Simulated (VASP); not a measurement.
# BeS (F-43m) in VASP: G0W0 quasiparticle levels with PBE

Aim: the G0W0 quasiparticle levels of BeS with PBE.

All numbers are computed with VASP 6.6.1; they aren't measurements. Logs are shortened: lines on timing, memory, paths and dates and some standing lists are left out, and cuts for length are marked.

## Step 1: The cell of the first run

Symmetry: F-43m, No. 216, cubic system. Conventional cell: a = 4.869 Å, b = 4.869 Å, c = 4.869 Å, α = 90.00°, β = 90.00°, γ = 90.00°. Be (site symmetry -43m) has 4 S at 2.11 Å within 2.8 Å. Within 2.8 Å of S (site symmetry -43m) lie 4 Be at 2.11 Å.

## Step 2: G0W0 quasiparticle levels, PBE

POSCAR

```
BeS
1.0
    0.0000000000      2.4343066367      2.4343066367
    2.4343066367      0.0000000000      2.4343066367
    2.4343066367      2.4343066367      0.0000000000
Be S
1 1
Direct
    0.0000000000      0.0000000000      0.0000000000
    0.2500000000      0.2500000000      0.2500000000
```

INCAR.step1

```
SYSTEM = BeS
PREC = Accurate
ENCUT = 500
EDIFF = 1E-8
ISMEAR = 0
SIGMA = 0.01
LREAL = .False.
LASPH = .True.
NELM = 60
ALGO = Normal
LWAVE = .True.
LCHARG = .False.
GGA = PE
```

INCAR.step2

```
SYSTEM = BeS
PREC = Accurate
ENCUT = 500
EDIFF = 1E-8
ISMEAR = 0
SIGMA = 0.01
LREAL = .False.
LASPH = .True.
NELM = 1
ALGO = Exact
LWAVE = .True.
LCHARG = .False.
GGA = PE
NBANDS = 42
LOPTICS = .True.
ISTART = 1
```

INCAR.step3

```
SYSTEM = BeS
PREC = Accurate
ENCUT = 500
EDIFF = 1E-8
ISMEAR = 0
SIGMA = 0.01
LREAL = .False.
LASPH = .True.
ALGO = EVGW0
LWAVE = .False.
LCHARG = .False.
GGA = PE
NELMGW = 1
NBANDS = 42
ENCUTGW = 150.0
NOMEGA = 96
PRECFOCK = Fast
ISTART = 1
NBANDSGW = 12
OMEGAMAX = 20
```

KPOINTS

```
Automatic mesh
0
Gamma
  6 6 6
  0 0 0
```

Potentials or basis: VASP PAW PBE potentials, release 64 (Be_GW, S_GW).

Command:

```console
$ cat potpaw_PBE.64/Be_GW/POTCAR potpaw_PBE.64/S_GW/POTCAR > POTCAR
$ cp INCAR.step1 INCAR
$ mpirun -np 1 vasp_std > vasp.out
$ cp INCAR.step2 INCAR
$ mpirun -np 1 vasp_std > vasp.out
$ cp INCAR.step3 INCAR
$ mpirun -np 1 vasp_std > vasp.out
```

OUTCAR:

```text
SYSTEM = BeS
   PREC = Accurate
   ENCUT = 500
   EDIFF = 1E-8
   ISMEAR = 0
   LREAL = .False.
   LASPH = .True.
   GGA = PE
   NELMGW = 1
   ENCUTGW = 150.0
   PRECFOCK = Fast
   ISTART = 1

 ion  position               nearest neighbor table
   1  0.000  0.000  0.000-   2 2.11   2 2.11   2 2.11   2 2.11
   2  0.250  0.250  0.250-   1 2.11   1 2.11   1 2.11   1 2.11

  LATTYP: Found a face centered cubic cell.
 ALAT       =     4.8686132734

  Lattice vectors:

 A1 = (   0.0000000000,   2.4343066367,   2.4343066367)
 A2 = (   2.4343066367,   0.0000000000,   2.4343066367)
 A3 = (   2.4343066367,   2.4343066367,   0.0000000000)

Analysis of symmetry for initial positions (statically):
=====================================================================
 Subroutine PRICEL returns:
 Original cell was already a primitive cell.

 Routine SETGRP: Setting up the symmetry group for a
 face centered cubic supercell.

 Subroutine GETGRP returns: Found 24 space group operations
 (whereof 24 operations were pure point group operations)
 out of a pool of 48 trial point group operations.

The static configuration has the point symmetry T_d .

Analysis of symmetry for dynamics (positions and initial velocities):
=====================================================================
 Subroutine PRICEL returns:
 Original cell was already a primitive cell.

 Routine SETGRP: Setting up the symmetry group for a
 face centered cubic supercell.

 Subroutine GETGRP returns: Found 24 space group operations
 (whereof 24 operations were pure point group operations)
 out of a pool of 48 trial point group operations.

The dynamic configuration has the point symmetry T_d .

 Subroutine INISYM returns: Found 24 space group operations
 (whereof 24 operations are pure point group operations),
 and found     1 'primitive' translations

----------------------------------------------------------------------------------------

                                     Primitive cell

  volume of cell :      28.8507

  direct lattice vectors                    reciprocal lattice vectors
     0.000000000  2.434306637  2.434306637    -0.205397296  0.205397296  0.205397296
     2.434306637  0.000000000  2.434306637     0.205397296 -0.205397296  0.205397296
     2.434306637  2.434306637  0.000000000     0.205397296  0.205397296 -0.205397296

  length of vectors
     3.442629461  3.442629461  3.442629461     0.355758552  0.355758552  0.355758552

  position of ions in fractional coordinates (direct lattice)
     0.000000000  0.000000000  0.000000000
     0.250000000  0.250000000  0.250000000

  ion indices of the primitive-cell ions
   primitive index   ion index
                 1           1
                 2           2

----------------------------------------------------------------------------------------

 KPOINTS: Automatic mesh

Automatic generation of k-mesh.
 Grid dimensions read from file:
 generate k-points for:    6    6    6

 Generating k-lattice:

  Cartesian coordinates                     Fractional coordinates (reciprocal lattice)
    -0.034232883  0.034232883  0.034232883     0.166666667  0.000000000  0.000000000
     0.034232883 -0.034232883  0.034232883     0.000000000  0.166666667  0.000000000
     0.034232883  0.034232883 -0.034232883     0.000000000  0.000000000  0.166666667

  Length of vectors
     0.059293092  0.059293092  0.059293092

  Shift w.r.t. Gamma in fractional coordinates (k-lattice)
     0.000000000  0.000000000  0.000000000

 Subroutine IBZKPT returns following result:
 ===========================================

 Found     16 irreducible k-points:

 Following reciprocal coordinates:
            Coordinates               Weight
  0.000000  0.000000  0.000000      1.000000
  0.166667  0.000000  0.000000      8.000000
  0.333333  0.000000  0.000000      8.000000
  0.500000  0.000000  0.000000      4.000000
  0.166667  0.166667  0.000000      6.000000
  0.333333  0.166667  0.000000     24.000000
[... 8 lines left out ...]
 -0.333333  0.333333  0.166667     24.000000
 -0.333333  0.500000  0.166667     12.000000
   k-points           NKPTS =     16   k-points in BZ     NKDIM =    216   number of bands    NBANDS=     42
   number of dos      NEDOS =    301   number of ions     NIONS =      2
   total plane-waves  NPLWV =  21952
   dimension x,y,z NGX =    28 NGY =   28 NGZ =   28
   dimension x,y,z NGXF=    56 NGYF=   56 NGZF=   56
   ions per type =               1   1
   NGX,Y,Z   is equivalent  to a cutoff of  13.52, 13.52, 13.52 a.u.
   NGXF,Y,Z  is equivalent  to a cutoff of  27.04, 27.04, 27.04 a.u.
 SYSTEM =  BeS
   PREC   = accura    normal or accurate (medium, high low for compatibility)
   ISTART =      1    job   : 0-new  1-cont  2-samecut
   ICHARG =      0    charge: 1-file 2-atom 10-const
   ISPIN  =      1    spin polarized calculation?
   LNONCOLLINEAR =      F non collinear calculations
   LSORBIT =      F    spin-orbit coupling
   LASPH  =      T    aspherical Exc in radial PAW
   ENCUT  =  500.0 eV  36.75 Ry    6.06 a.u.   6.28  6.28  6.28*2*pi/ulx,y,z
   NELM   =     60;   NELMIN=  2; NELMDL=  0     # of ELM steps
   EDIFF  = 0.1E-07   stopping-criterion for ELM
   LREAL  =      F    real-space projection
   EDIFFG = 0.1E-06   stopping-criterion for IOM
   NSW    =      0    number of steps for IOM
   IBRION =     -1    ionic relax: 0-MD 1-quasi-New 2-CG
   NFREE  =      0    steps in history (QN), initial steepest desc. (CG)
   ISIF   =      0    stress and relaxation
   ISYM   =      3    0-nonsym 1-usesym 2-fastsym
   POTIM  = 0.5000    time-step for ionic-motion
   TEBEG  =    0.0;   TEEND  =   0.0 temperature during run
   PSTRESS=    0.0 pullay stress
   NELECT =       8.0000    total number of electrons
   NUPDOWN=      -1.0000    fix difference up-down
   EMIN   =  10.00;   EMAX   =-10.00  energy-range for DOS
   EFERMI =   0.00;   METHOD = LEGACY
   ISMEAR =     0;   SIGMA  =   0.01  broadening in eV -4-tet -1-fermi 0-gaus
   EFERMI_NEDOS =   21; number of points for ismear=-14 and -15
   IALGO  =     38    algorithm
   IMIX   =      4    mixing-type and parameters
     AMIX     =   0.40;   BMIX     =  1.00
     AMIX_MAG =   1.60;   BMIX_MAG =  1.00
  volume/ion in A,a.u.               =      14.43        97.35
  Fermi-wavevector in a.u.,A,eV,Ry     =   1.067545  2.017368 15.505913  1.139652
  Thomas-Fermi vector in A             =   2.203165
   LORBIT       =      0    0 simple, 1 ext, 2 COOP (PROOUT), +10 PAW based schemes
   GGA     = PE    functional components
   LHFCALC =     T    Hartree Fock is set to
   PRECFOCK=fast      Normal, Fast or Accurate (Low or Medium for compatibility)
   ENCUT4O =  -1.0   cutoff for four orbital integrals eV
   NKREDX  =     1    reduce k-point grid by
   NKREDY  =     1    reduce k-point grid by
   NKREDZ  =     1    reduce k-point grid by
   AEXX    =    1.0000 exact exchange contribution
   HFSCREEN=    0.0000 screening length (either q_TF or 0.3 A-1)
   HFSCREENC=   0.0000 screening length for correlation (either q_TF or 0.3 A-1)
   ENCUTFOCK=  -1.0 apply spherical cutoff to Coloumb kernel
   IVDW    =     0    specifies the selected vdW correction
   LEPSILON=     F    determine dielectric tensor
   LRPA    =     F    only Hartree local field effects (RPA)
   LRPAFORCE           =     F    calculate RPA forces
   ENCUTGW             = 150.0    cutoff for response function in eV
   ENCUTGWSOFT         = 120.0    soft cutoff for Coulomb kernel in GW response function in eV
   ENCUTLF             =  -1.0    cutoff for local field effects
   NELMGW              =     1    number of iterations in solving QP/BSE equation
   NELMHF              =     1    number of iterations in the inner HF iteration
   NKREDLFX            =     1    NKREDLFY  =   1   NKREDLFZ  =   1
 non-spin polarized calculation
 Gauss-broadening in eV      SIGMA  =   0.01
  energy-cutoff  :      500.00
  volume of cell :       28.85
 maximum number of plane-waves:       754
 NGX is ok and might be reduce to    28
  NGX = 16; NGY = 16; NGZ = 16
   NGX = 13   NGY = 13   NGZ = 13
 maximum number of plane-waves:       129

 QP shifts <psi_nk| G(iteration)W_0 |psi_nk>: iteration 1
 for sc-GW calculations column KS-energies equals QP-energies in previous step
 and V_xc(KS)=  KS-energies - (<T + V_ion + V_H > + <T+V_H+V_ion>^1  + <V_x>^1)

 k-point   1 :       0.0000    0.0000    0.0000
  band No.  KS-energies  QP-energies   sigma(KS)   V_xc(KS)     V^pw_x(r,r')   Z            occupation Imag(sigma)

      1      -9.9430     -10.6632     -13.7992     -12.7998     -21.3238       0.7206       2.0000       1.4584
      2       3.6778       3.0148     -14.5395     -13.7009     -16.4466       0.7906       2.0000       0.0350
      3       3.6778       3.0148     -14.5395     -13.7009     -16.4466       0.7906       2.0000       0.0350
      4       3.6778       3.0148     -14.5395     -13.7009     -16.4466       0.7906       2.0000       0.0350
      5       9.3305      10.3206      -9.2869     -10.5231      -5.2873       0.8009       0.0000      -0.0516
      6       9.3305      10.3206      -9.2869     -10.5231      -5.2873       0.8009       0.0000      -0.0516
      7       9.3305      10.3206      -9.2869     -10.5231      -5.2873       0.8009       0.0000      -0.0516
      8       9.4633      10.1493      -9.5668     -10.4243      -5.3591       0.8000       0.0000      -0.0557
      9      16.3018      17.4267      -9.9737     -11.4373      -4.9615       0.7685       0.0000      -0.1631
     10      16.3018      17.4267      -9.9737     -11.4373      -4.9615       0.7685       0.0000      -0.1631
     11      18.4759      18.6840      -8.2625      -8.5390      -2.3399       0.7527       0.0000      -0.3951
     12      20.1641      20.5311      -8.2160      -8.6875      -2.2634       0.7783       0.0000      -0.5230

 k-point   2 :       0.1667    0.0000    0.0000
  band No.  KS-energies  QP-energies   sigma(KS)   V_xc(KS)     V^pw_x(r,r')   Z            occupation Imag(sigma)
[... 225 lines left out ...]
      1      -7.7927      -8.2855     -14.5874     -13.9095     -21.5603       0.7270       2.0000       1.0057
      2      -0.8714      -1.9221     -13.2192     -11.8066     -16.5502       0.7437       2.0000       0.0848
      3       0.3067      -0.6388     -13.3052     -12.0648     -16.1133       0.7622       2.0000       0.0632
      4       0.5350      -0.3661     -13.0446     -11.8710     -15.6642       0.7678       2.0000       0.0582
      5       8.8194       9.4753      -9.1710      -9.9830      -5.3181       0.8078       0.0000      -0.0510
      6      10.3141      11.1638      -9.3399     -10.4029      -5.2079       0.7993       0.0000      -0.0573
      7      13.6230      14.5539      -9.5434     -10.7652      -4.4008       0.7620       0.0000      -0.1121
      8      14.0464      15.1196     -10.0860     -11.5035      -4.9587       0.7571       0.0000      -0.1123
      9      17.8920      19.0818     -10.2810     -11.8662      -4.4992       0.7506       0.0000      -0.3175
     10      18.0339      18.8827     -10.3444     -11.4925      -4.2236       0.7392       0.0000      -0.3767
     11      20.3550      21.5441     -10.1906     -11.7612      -4.0133       0.7571       0.0000      -0.5214
     12      21.8734      22.6502      -9.8596     -10.8458      -3.6642       0.7878       0.0000      -0.7804
```

It took 3.6 min on 1 thread of Intel Xeon 6975P-C (Granite Rapids), shared host; peak memory 0.36 GiB.

What came out:

```
Quasiparticle gap                                   : 4.33 eV
Least direct quasiparticle gap                      : 7.15 eV
Band gap of the starting levels on the mesh         : 3.13 eV
Least direct gap of the starting levels on the mesh : 5.65 eV
```

Caveat: the k points lie up to 0.37 Å⁻¹ apart; bands, screening cutoff and mesh are small and nothing is extrapolated, so the quasiparticle values aren't converged.
